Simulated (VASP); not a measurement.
# GaAs (F-43m) in VASP: single point with HSE06

Aim: the single point of GaAs with HSE06.

All numbers are computed with VASP 6.6.1; they aren't measurements. Logs are shortened: lines on timing, memory, paths and dates and some standing lists are left out, and cuts for length are marked.

**The experiment to reproduce.**

“Evidence of valence band perturbations in GaAsN/GaAs(001): A combined variable-angle spectroscopic ellipsometry and modulated photoreflectance investigation”, 2008, arxiv:0805.2212 reports, for a bulk crystal of GaAs at 300 K: band gap 1.412 ± 0.01 eV (direct).

The results are compared with them further down.

## 1. The cell of the first run

Symmetry: F-43m, No. 216, cubic system. Conventional cell: a = 5.666 Å, b = 5.666 Å, c = 5.666 Å, α = 90.00°, β = 90.00°, γ = 90.00°. Ga (site symmetry -43m) has 4 As at 2.45 Å within 3.2 Å. Within 3.2 Å of As (site symmetry -43m) lie 4 Ga at 2.45 Å.

## 2. Single point, HSE06

The input, POSCAR:

```
GaAs
1.0
    0.0000000000      2.8330831910      2.8330831910
    2.8330831910      0.0000000000      2.8330831910
    2.8330831910      2.8330831910      0.0000000000
Ga As
1 1
Direct
    0.0000000000      0.0000000000      0.0000000000
    0.2500000000      0.2500000000      0.2500000000
```

The input, INCAR.step1:

```
PREC     = Accurate       # precision mode
ENCUT    = 520            # plane-wave cutoff, eV
EDIFF    = 1E-5           # SCF threshold, eV
ISMEAR   = 0              # smearing method
SIGMA    = 0.01           # smearing width, eV
LREAL    = F              # projectors in reciprocal space
LASPH    = T              # aspherical terms in the spheres
NELM     = 100            # most SCF steps
ALGO     = Normal         # electronic algorithm
ISIF     = 2              # what is computed and relaxed
LWAVE    = T              # write WAVECAR
LCHARG   = F              # write CHGCAR
GGA      = PE             # functional
NBANDS   = 16             # bands
```

The input, INCAR.step2:

```
PREC     = Accurate       # precision mode
ENCUT    = 520            # plane-wave cutoff, eV
EDIFF    = 1E-6           # SCF threshold, eV
ISMEAR   = 0              # smearing method
SIGMA    = 0.01           # smearing width, eV
LREAL    = F              # projectors in reciprocal space
LASPH    = T              # aspherical terms in the spheres
NELM     = 100            # most SCF steps
ALGO     = Normal         # electronic algorithm
ISIF     = 2              # what is computed and relaxed
LWAVE    = F              # write WAVECAR
LCHARG   = F              # write CHGCAR
GGA      = PE             # functional
LHFCALC  = T              # exact exchange
HFSCREEN = 0.2079         # screening, 1/A
PRECFOCK = Normal       
ISTART   = 1            
NBANDS   = 16             # bands
```

The input, KPOINTS:

```
Automatic mesh
0
Gamma
  6 6 6
```

Potentials or basis: VASP PAW PBE potentials, release 64 (Ga_d, As).

Started as:

```console
$ cat potpaw_PBE.64/Ga_d/POTCAR potpaw_PBE.64/As/POTCAR > POTCAR
$ cp INCAR.step1 INCAR
$ mpirun -np 1 vasp_std > vasp.out
$ cp INCAR.step2 INCAR
$ mpirun -np 1 vasp_std > vasp.out
```

OUTCAR:

```text
PREC = Accurate
   ENCUT = 520
   EDIFF = 1E-6
   ISMEAR = 0
   LREAL = F
   LASPH = T
   NELM = 100
   ISIF = 2
   GGA = PE
   LHFCALC = T
   HFSCREEN = 0.2079
   PRECFOCK = Normal
   ISTART = 1

 ion  position               nearest neighbor table
   1  0.000  0.000  0.000-   2 2.45   2 2.45   2 2.45   2 2.45
   2  0.250  0.250  0.250-   1 2.45   1 2.45   1 2.45   1 2.45

  LATTYP: Found a face centered cubic cell.
 ALAT       =     5.6661663820

  Lattice vectors:

 A1 = (   0.0000000000,   2.8330831910,   2.8330831910)
 A2 = (   2.8330831910,   0.0000000000,   2.8330831910)
 A3 = (   2.8330831910,   2.8330831910,   0.0000000000)

Analysis of symmetry for initial positions (statically):
=====================================================================
 Subroutine PRICEL returns:
 Original cell was already a primitive cell.

 Routine SETGRP: Setting up the symmetry group for a
 face centered cubic supercell.

 Subroutine GETGRP returns: Found 24 space group operations
 (whereof 24 operations were pure point group operations)
 out of a pool of 48 trial point group operations.

The static configuration has the point symmetry T_d .

Analysis of symmetry for dynamics (positions and initial velocities):
=====================================================================
 Subroutine PRICEL returns:
 Original cell was already a primitive cell.

 Routine SETGRP: Setting up the symmetry group for a
 face centered cubic supercell.

 Subroutine GETGRP returns: Found 24 space group operations
 (whereof 24 operations were pure point group operations)
 out of a pool of 48 trial point group operations.

The dynamic configuration has the point symmetry T_d .

 Subroutine INISYM returns: Found 24 space group operations
 (whereof 24 operations are pure point group operations),
 and found     1 'primitive' translations

----------------------------------------------------------------------------------------

                                     Primitive cell

  volume of cell :      45.4787

  direct lattice vectors                    reciprocal lattice vectors
     0.000000000  2.833083191  2.833083191    -0.176486169  0.176486169  0.176486169
     2.833083191  0.000000000  2.833083191     0.176486169 -0.176486169  0.176486169
     2.833083191  2.833083191  0.000000000     0.176486169  0.176486169 -0.176486169

  length of vectors
     4.006584672  4.006584672  4.006584672     0.305683012  0.305683012  0.305683012

  position of ions in fractional coordinates (direct lattice)
     0.000000000  0.000000000  0.000000000
     0.250000000  0.250000000  0.250000000

  ion indices of the primitive-cell ions
   primitive index   ion index
                 1           1
                 2           2

----------------------------------------------------------------------------------------

 KPOINTS: Automatic mesh

Automatic generation of k-mesh.
 Grid dimensions read from file:
 generate k-points for:    6    6    6

 Generating k-lattice:

  Cartesian coordinates                     Fractional coordinates (reciprocal lattice)
    -0.029414362  0.029414362  0.029414362     0.166666667  0.000000000  0.000000000
     0.029414362 -0.029414362  0.029414362     0.000000000  0.166666667  0.000000000
     0.029414362  0.029414362 -0.029414362     0.000000000  0.000000000  0.166666667

  Length of vectors
     0.050947169  0.050947169  0.050947169

  Shift w.r.t. Gamma in fractional coordinates (k-lattice)
     0.000000000  0.000000000  0.000000000

 Subroutine IBZKPT returns following result:
 ===========================================

 Found     16 irreducible k-points:

 Following reciprocal coordinates:
            Coordinates               Weight
  0.000000  0.000000  0.000000      1.000000
  0.166667  0.000000  0.000000      8.000000
  0.333333  0.000000  0.000000      8.000000
  0.500000  0.000000  0.000000      4.000000
  0.166667  0.166667  0.000000      6.000000
  0.333333  0.166667  0.000000     24.000000
[... 8 lines left out ...]
 -0.333333  0.333333  0.166667     24.000000
 -0.333333  0.500000  0.166667     12.000000
   k-points           NKPTS =     16   k-points in BZ     NKDIM =    216   number of bands    NBANDS=     16
   number of dos      NEDOS =    301   number of ions     NIONS =      2
   total plane-waves  NPLWV =  27000
   dimension x,y,z NGX =    30 NGY =   30 NGZ =   30
   dimension x,y,z NGXF=    60 NGYF=   60 NGZF=   60
   ions per type =               1   1
   NGX,Y,Z   is equivalent  to a cutoff of  12.45, 12.45, 12.45 a.u.
   NGXF,Y,Z  is equivalent  to a cutoff of  24.90, 24.90, 24.90 a.u.
 SYSTEM =  unknown system
   PREC   = accura    normal or accurate (medium, high low for compatibility)
   ISTART =      1    job   : 0-new  1-cont  2-samecut
   ICHARG =      0    charge: 1-file 2-atom 10-const
   ISPIN  =      1    spin polarized calculation?
   LNONCOLLINEAR =      F non collinear calculations
   LSORBIT =      F    spin-orbit coupling
   LASPH  =      T    aspherical Exc in radial PAW
   ENCUT  =  520.0 eV  38.22 Ry    6.18 a.u.   7.45  7.45  7.45*2*pi/ulx,y,z
   NELM   =    100;   NELMIN=  2; NELMDL=  0     # of ELM steps
   EDIFF  = 0.1E-05   stopping-criterion for ELM
   LREAL  =      F    real-space projection
   EDIFFG = 0.1E-04   stopping-criterion for IOM
   NSW    =      0    number of steps for IOM
   IBRION =     -1    ionic relax: 0-MD 1-quasi-New 2-CG
   NFREE  =      0    steps in history (QN), initial steepest desc. (CG)
   ISIF   =      2    stress and relaxation
   ISYM   =      3    0-nonsym 1-usesym 2-fastsym
   POTIM  = 0.5000    time-step for ionic-motion
   TEBEG  =    0.0;   TEEND  =   0.0 temperature during run
   PSTRESS=    0.0 pullay stress
   NELECT =      18.0000    total number of electrons
   NUPDOWN=      -1.0000    fix difference up-down
   EMIN   =  10.00;   EMAX   =-10.00  energy-range for DOS
   EFERMI =   0.00;   METHOD = LEGACY
   ISMEAR =     0;   SIGMA  =   0.01  broadening in eV -4-tet -1-fermi 0-gaus
   EFERMI_NEDOS =   21; number of points for ismear=-14 and -15
   IALGO  =     38    algorithm
   IMIX   =      1    mixing-type and parameters
     AMIX     =   0.40;   BMIX     =  1.00
     AMIX_MAG =   1.60;   BMIX_MAG =  1.00
  volume/ion in A,a.u.               =      22.74       153.45
  Fermi-wavevector in a.u.,A,eV,Ry     =   1.201978  2.271408 19.657016  1.444750
  Thomas-Fermi vector in A             =   2.337772
   LORBIT       =      0    0 simple, 1 ext, 2 COOP (PROOUT), +10 PAW based schemes
   GGA     = PE    functional components
   LHFCALC =     T    Hartree Fock is set to
   PRECFOCK=normal    Normal, Fast or Accurate (Low or Medium for compatibility)
   ENCUT4O =  -1.0   cutoff for four orbital integrals eV
   NKREDX  =     1    reduce k-point grid by
   NKREDY  =     1    reduce k-point grid by
   NKREDZ  =     1    reduce k-point grid by
   AEXX    =    0.2500 exact exchange contribution
   HFSCREEN=    0.2079 screening length (either q_TF or 0.3 A-1)
   HFSCREENC=   0.2079 screening length for correlation (either q_TF or 0.3 A-1)
   ENCUTFOCK=  -1.0 apply spherical cutoff to Coloumb kernel
   IVDW    =     0    specifies the selected vdW correction
   LEPSILON=     F    determine dielectric tensor
   LRPA    =     F    only Hartree local field effects (RPA)
 non-spin polarized calculation
 Gauss-broadening in eV      SIGMA  =   0.01
  energy-cutoff  :      520.00
  volume of cell :       45.48
 maximum number of plane-waves:      1243
 NGX is ok and might be reduce to    30

 number of electron      17.9999990 magnetization

 Free energy of the ion-electron system (eV)
  ---------------------------------------------------
  ext. energy  EPLUGINS =         0.00000000
  ---------------------------------------------------
  free energy    TOTEN  =        -9.84766235 eV

  energy without entropy =       -9.84766235  energy(sigma->0) =       -9.84766235

 E-fermi :   3.5598     XC(G=0):  -7.9432

 val. band max:        3.4474229266   @ k =   0.0000   0.0000   0.0000
 cond. band min:       4.8075085396   @ k =   0.0000   0.0000   0.0000
 fundamental gap:      1.3600856130
 Fermi energy:         3.5597805213

 k-point     1 :       0.0000    0.0000    0.0000
  band No.  band energies     occupation
      1     -13.9136      2.00000
      2     -13.9136      2.00000
      3     -13.9136      2.00000
      4     -13.8343      2.00000
      5     -13.8343      2.00000
      6     -10.4639      2.00000
[... 8 lines left out ...]
     15      14.5212      0.00000
     16      14.5212      0.00000

 k-point     2 :       0.1667    0.0000    0.0000
  band No.  band energies     occupation
      1     -13.9271      2.00000
      2     -13.9083      2.00000
      3     -13.9083      2.00000
      4     -13.8345      2.00000
      5     -13.8345      2.00000
      6     -10.1228      2.00000
[... 8 lines left out ...]
     15      13.3886      0.00000
     16      13.3957      0.00000

 k-point     3 :       0.3333    0.0000    0.0000
  band No.  band energies     occupation
      1     -13.9528      2.00000
      2     -13.8993      2.00000
      3     -13.8993      2.00000
      4     -13.8334      2.00000
      5     -13.8334      2.00000
      6      -9.2325      2.00000
[... 8 lines left out ...]
     15      14.0766      0.00000
     16      14.0766      0.00000

 k-point     4 :       0.5000    0.0000    0.0000
  band No.  band energies     occupation
      1     -13.9652      2.00000
      2     -13.8957      2.00000
      3     -13.8957      2.00000
      4     -13.8319      2.00000
      5     -13.8319      2.00000
      6      -8.5657      2.00000
[... 8 lines left out ...]
     15      16.4483      0.00000
     16      16.4483      0.00000
[... 172 lines left out ...]
 k-point    14 :       0.5000    0.3333    0.1667
  band No.  band energies     occupation
      1     -13.9722      2.00000
      2     -13.8893      2.00000
      3     -13.8832      2.00000
      4     -13.8433      2.00000
      5     -13.8295      2.00000
      6      -8.5110      2.00000
[... 8 lines left out ...]
     15      15.6925      0.00000
     16      17.7519      0.00000

 k-point    15 :      -0.3333    0.3333    0.1667
  band No.  band energies     occupation
      1     -13.9774      2.00000
      2     -13.8887      2.00000
      3     -13.8787      2.00000
      4     -13.8417      2.00000
      5     -13.8315      2.00000
      6      -7.9643      2.00000
[... 8 lines left out ...]
     15      16.7351      0.00000
     16      17.3660      0.00000

 k-point    16 :      -0.3333    0.5000    0.1667
  band No.  band energies     occupation
      1     -13.9856      2.00000
      2     -13.8820      2.00000
      3     -13.8727      2.00000
      4     -13.8479      2.00000
      5     -13.8283      2.00000
      6      -7.7102      2.00000
[... 8 lines left out ...]
     15      16.8528      0.00000
     16      17.9076      0.00000

------------------------ aborting loop because EDIFF is reached ----------------------------------------

  FORCE on cell =-STRESS in cart. coord.  units (eV):
  Direction    XX          YY          ZZ          XY          YZ          ZX
  --------------------------------------------------------------------------------------
  -------------------------------------------------------------------------------------
  Total        0.1395165      0.1395165      0.1395165      0.0000000      0.0000000      0.0000000
  in kB        4.9150541      4.9150541      4.9150541      0.0000000      0.0000000      0.0000000
  external PRESSURE =       4.9150541 kB  Pullay stress =       0.0000000 kB

 VOLUME and BASIS-vectors are now :
 -----------------------------------------------------------------------------
  energy-cutoff  :      520.00
  volume of cell :       45.48
      direct lattice vectors                 reciprocal lattice vectors
     0.000000000  2.833083191  2.833083191    -0.176486169  0.176486169  0.176486169
     2.833083191  0.000000000  2.833083191     0.176486169 -0.176486169  0.176486169
     2.833083191  2.833083191  0.000000000     0.176486169  0.176486169 -0.176486169

 POSITION                                       TOTAL-FORCE (eV/Angst)
 -----------------------------------------------------------------------------------
      0.00000      0.00000      0.00000        -0.000000     -0.000000     -0.000000
      1.41654      1.41654      1.41654         0.000000      0.000000      0.000000
 -----------------------------------------------------------------------------------
    total drift:                               -0.000040     -0.000038     -0.000028

  FREE ENERGIE OF THE ION-ELECTRON SYSTEM (eV)
  ---------------------------------------------------
  free  energy   TOTEN  =        -9.8476623483 eV

  energy  without entropy=       -9.8476623483  energy(sigma->0) =       -9.84766235
```

It took 30 min on 1 thread of Intel Xeon Platinum 8488C (Sapphire Rapids), shared host; peak memory 0.29 GiB.

What came out:

- Free energy: -9.8477 eV
- Pressure: 0.5 GPa
- Band gap on the k mesh: 1.36 eV

Caveat: the PAW data sets were made with another functional, which shifts forces and pressure a little.

## 3. Comparison with measurements

Step 2. Measured gap of GaAs: 1.412 eV (direct; 300 K; “Evidence of valence band perturbations in GaAsN/GaAs(001): A combined variable-angle spectroscopic ellipsometry and modulated photoreflectance investigation”, 2008, arxiv:0805.2212). This calculation gives 1.36 eV (-0.05 eV). 3 values of this kind are on record (1.412 to 1.51 eV); this one was drawn at random among those near their median, those with a stated uncertainty first. Spin-orbit coupling on As, Ga is left out. The value is that of HSE06 on a finite k mesh, which can miss the band edges, without temperature or zero-point motion.
